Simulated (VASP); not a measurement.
# W (Im-3m) in VASP: a series of runs, part 2 of 2

VASP 6.6.1.

## 4. Single point, PBEsol (14.75 Å³/atom)

This run uses another cell than the first one, of 14.75 Å³/atom.

Contents of INCAR:

```
PREC = Accurate ; ENCUT = 500
EDIFF = 1E-6 ; ISMEAR = 0
SIGMA = 0.1 ; LREAL = F
LASPH = T ; NELM = 120
ALGO = Normal ; ISIF = 2
LWAVE = F ; LCHARG = T
GGA = PS ; LELF = T
LVHAR = T ; NBANDS = 13
GGA_COMPAT = F
```

Contents of KPOINTS:

```
Automatic mesh
0
Gamma
  18 18 18
```

Contents of POSCAR:

```
W
1.0
   -1.5449775002      1.5449775002      1.5449775002
    1.5449775002     -1.5449775002      1.5449775002
    1.5449775002      1.5449775002     -1.5449775002
W
1
Direct
    0.0000000000      0.0000000000      0.0000000000
```

Potentials or basis: VASP PAW PBE potentials, release 64 (W_sv).

The run is started by

```console
> cat potpaw_PBE.64/W_sv/POTCAR > POTCAR
> mpirun -np 1 vasp_std > vasp.out
```

OUTCAR:

```text
PREC = Accurate
   ENCUT = 500
   EDIFF = 1E-6
   ISMEAR = 0
   LREAL = F
   LASPH = T
   NELM = 120
   ISIF = 2
   GGA = PS

 ion  position               nearest neighbor table
   1  0.000  0.000  0.000-

  LATTYP: Found a body centered cubic cell.
 ALAT       =     3.0899550004

  Lattice vectors:

 A1 = (  -1.5449775002,   1.5449775002,   1.5449775002)
 A2 = (   1.5449775002,  -1.5449775002,   1.5449775002)
 A3 = (   1.5449775002,   1.5449775002,  -1.5449775002)

Analysis of symmetry for initial positions (statically):
=====================================================================
 Subroutine PRICEL returns:
 Original cell was already a primitive cell.

 Routine SETGRP: Setting up the symmetry group for a
 body centered cubic supercell.

 Subroutine GETGRP returns: Found 48 space group operations
 (whereof 48 operations were pure point group operations)
 out of a pool of 48 trial point group operations.

The static configuration has the point symmetry O_h .

[... 163 lines left out ...]
 Fermi energy:        12.3314839614

 k-point     1 :       0.0000    0.0000    0.0000
  band No.  band energies     occupation
      1     -61.7178      2.00000
      2     -25.1530      2.00000
      3     -25.1530      2.00000
      4     -25.1530      2.00000
      5       2.2980      2.00000
      6      10.9773      2.00000
      7      10.9773      2.00000
      8      10.9773      2.00000
      9      14.7504      0.00000
     10      14.7504      0.00000
     11      27.0418      0.00000
     12      27.0418      0.00000
     13      27.0418      0.00000
[... 354 lines left out ...]
  band No.  band energies     occupation
      1     -61.5325      2.00000
      2     -26.6881      2.00000
      3     -25.7246      2.00000
      4     -25.2382      2.00000
      5       6.0616      2.00000
      6       8.5805      2.00000
      7      11.8855      2.00000
      8      14.5511      0.00000
      9      16.0439      0.00000
     10      19.4590      0.00000
     11      24.2874      0.00000
     12      25.3495      0.00000
     13      30.2936      0.00000

 [... further k-points ...]

------------------------ aborting loop because EDIFF is reached ----------------------------------------

  FORCE on cell =-STRESS in cart. coord.  units (eV):
  Direction    XX          YY          ZZ          XY          YZ          ZX
  --------------------------------------------------------------------------------------
  -------------------------------------------------------------------------------------
  Total        2.2001179      2.2001179      2.2001179      0.0000000      0.0000000      0.0000000
  in kB      238.9626695    238.9626695    238.9626695      0.0000000      0.0000000      0.0000000
  external PRESSURE =     238.9626695 kB  Pullay stress =       0.0000000 kB

 VOLUME and BASIS-vectors are now :
 -----------------------------------------------------------------------------
  energy-cutoff  :      500.00
  volume of cell :       14.75
      direct lattice vectors                 reciprocal lattice vectors
    -1.544977500  1.544977500  1.544977500     0.000000000  0.323629308  0.323629308
     1.544977500 -1.544977500  1.544977500     0.323629308  0.000000000  0.323629308
     1.544977500  1.544977500 -1.544977500     0.323629308  0.323629308  0.000000000

 POSITION                                       TOTAL-FORCE (eV/Angst)
 -----------------------------------------------------------------------------------
      0.00000      0.00000      0.00000        -0.000000      0.000000     -0.000000
 -----------------------------------------------------------------------------------
    total drift:                                0.000000     -0.000000      0.000000

  FREE ENERGIE OF THE ION-ELECTRON SYSTEM (eV)
  ---------------------------------------------------
  free  energy   TOTEN  =       -13.7321770504 eV

  energy  without entropy=      -13.7284329535  energy(sigma->0) =      -13.73030500
```

OSZICAR:

```text
N       E                     dE             d eps       ncg     rms          rms(c)
DAV:   1     0.800004462953E+02    0.80000E+02   -0.73078E+03  5115   0.121E+03
DAV:   2    -0.128405834570E+02   -0.92841E+02   -0.89233E+02  5735   0.311E+02
DAV:   3    -0.143567280024E+02   -0.15161E+01   -0.15122E+01  5480   0.385E+01
DAV:   4    -0.143619835709E+02   -0.52556E-02   -0.52554E-02  5680   0.251E+00
DAV:   5    -0.143620210599E+02   -0.37489E-04   -0.37490E-04  5640   0.200E-01    0.247E+01
DAV:   6    -0.138762107517E+02    0.48581E+00   -0.36272E-01  5325   0.817E+00    0.105E+01
DAV:   7    -0.137374025887E+02    0.13881E+00   -0.20036E-01  5655   0.575E+00    0.488E-01
DAV:   8    -0.137321594584E+02    0.52431E-02   -0.43251E-03  5155   0.886E-01    0.989E-02
DAV:   9    -0.137321780163E+02   -0.18558E-04   -0.42655E-05  5845   0.767E-02    0.576E-02
DAV:  10    -0.137321769604E+02    0.10558E-05   -0.69189E-06  5630   0.379E-02    0.391E-03
DAV:  11    -0.137321770504E+02   -0.90005E-07   -0.12859E-07  2975   0.445E-03
   1 F= -.13732177E+02 E0= -.13730305E+02  d E =-.374410E-02
```

stdout:

```text
POSCAR found type information on POSCAR W
 POSCAR found :  1 types and       1 ions
 scaLAPACK will be used
 -----------------------------------------------------------------------------
|                                                                             |
|                                                                             |
|     You enforced a specific xc type in the INCAR file but a different       |
|     I HOPE YOU KNOW WHAT YOU ARE DOING!                                     |
|                                                                             |
 -----------------------------------------------------------------------------

 LDA part: xc-table for (Slater+PW92), standard interpolation
 POSCAR, INCAR and KPOINTS ok, starting setup
 FFT: planning ... GRIDC
 FFT: planning ... GRID_SOFT
 FFT: planning ... GRID
 WAVECAR not read
 entering main loop
```

Wall time 18 s (1 thread of Intel Xeon (Emerald Rapids), shared host); peak memory 0.15 GiB.

Results:

```
Free energy            : -13.7322 eV
Pressure               : 23.9 GPa
Band gap on the k mesh : zero (bands 7 and 8 overlap by 7.09 eV)
```

Caveat: the cell stands under pressure; the PAW data sets were made with another functional, which shifts forces and pressure a little; spin-orbit coupling is left out, which moves the levels of the heavy elements.

## 5. Overview

```tsv
task	cell	smearing	gap on the mesh (eV)	pressure (GPa)
single point	a = 2.732 Å, angles 109.5°, 1 atom	gaussian 0.1 eV	none	0.6
relaxation of cell and atoms	relaxed from a = 2.732 Å, angles 109.5°, 1 atom	fermi-dirac 0.15 eV	none	0.0
single point	a = 2.676 Å, angles 109.5°, 1 atom	gaussian 0.1 eV	none	23.9
```

Alike in all rows: level PBEsol; potentials or basis VASP PAW PBE potentials, release 64 (W_sv); no spin polarisation; k mesh 18 × 18 × 18; cutoff (eV) 500.

Caveats: the PAW data sets were made with another functional, which shifts forces and pressure a little; spin-orbit coupling is left out, which moves the levels of the heavy elements; the cell stands under pressure (at least some runs).

Total energies depend on the potentials used, so only differences within one code and one set of settings carry meaning.
